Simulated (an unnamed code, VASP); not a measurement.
**TlAgS2 in VASP and in the unnamed code**

Contents of INCAR:

```
PREC = Accurate ; ENCUT = 520
EDIFF = 1E-6 ; ISMEAR = -1
SIGMA = 0.02 ; LREAL = False
LASPH = True ; NELM = 100
ALGO = Normal ; ISIF = 2
LWAVE = False ; LCHARG = True
GGA = PE ; LELF = True
LVHAR = True ; NBANDS = 26
```

KPOINTS

```
Automatic mesh
0
Gamma
  6 6 4
```

Contents of POSCAR:

```
TlAgS2
1.0
    4.2030287585      0.0000000000      0.0000000000
    0.0000000000      4.2030287585      0.0000000000
    0.0000000000      0.0000000000      5.9926912148
Ag S Tl
1 2 1
Direct
    0.0000000000      0.0000000000      0.0000000000
    0.0000000000      0.5000000000      0.2408631356
    0.5000000000      0.0000000000      0.7591368644
    0.5000000000      0.5000000000      0.5000000000
```

Input for the unnamed code:

```yaml
crystal:
  lattice:
    - [4.2030287585, 0.0, 0.0]
    - [0.0, 4.2030287585, 0.0]
    - [0.0, 0.0, 5.9926912148]
  atoms:
    - { symbol: Ag, position: [0.0, 0.0, 0.0] }
    - { symbol: S, position: [0.0, 0.5, 0.2408631356] }
    - { symbol: Tl, position: [0.5, 0.5, 0.5] }
    - { symbol: S, position: [0.5, 0.0, 0.7591368644] }
kpoints:
  mp_grid: { grid: [6, 6, 4] }
hamiltonian:
  xc: pbe
scf:
  occupations: { method: fermi_dirac, width: 0.02 }
  n_extra_bands: 5
output:
  forces: true
  stress: true
  eigenvalues: true
```

Alike in both runs: task single point; functional PBE; k mesh 6 × 6 × 4; occupations fermi-dirac, width 0.02 eV; no spin polarisation.

|  | VASP | unnamed code |
| --- | --- | --- |
| version | VASP 6.6.1 | unnamed code |
| potentials or method | VASP PAW PBE potentials, release 64 (Ag, S, Tl_d) | plane waves, PAW |
| plane-wave cutoff (eV) | 520 | 420 |
| valence electrons in the cell | 36 | 44 |

The unnamed code gave:

```
pressure (GPa)                     : 0.0
rms of the force components (eV/Å) : 0.002
```

Question: What did VASP give for the same quantities?

Answer: Pressure (GPa): -0.1; rms of the force components (eV/Å): 0.004.

VASP's potentials hold 36 valence electrons a cell and the unnamed code's 44, so a difference there can come from the potentials and not from the codes.

Neither program's run includes spin-orbit coupling.

How long it took:

|  | VASP | unnamed code |
| --- | --- | --- |
| wall time | not given | 4.7 s |
| run on | 1 core | 2 threads |
| processor | Intel Xeon 8259CL | Arm Neoverse V1 |
| launch command | `mpirun -np 1 vasp_std > vasp.out` | `dft run input.yaml --threads 2 --pin off --max-ram 2764MiB --backend cpu --events-out ev --progress --plain --runs-dir out` |

Each time is that of a single run on a shared host, so it is rough. A time includes anything else that the run computed. The unnamed code was a development build. These times show the scale of the cost.
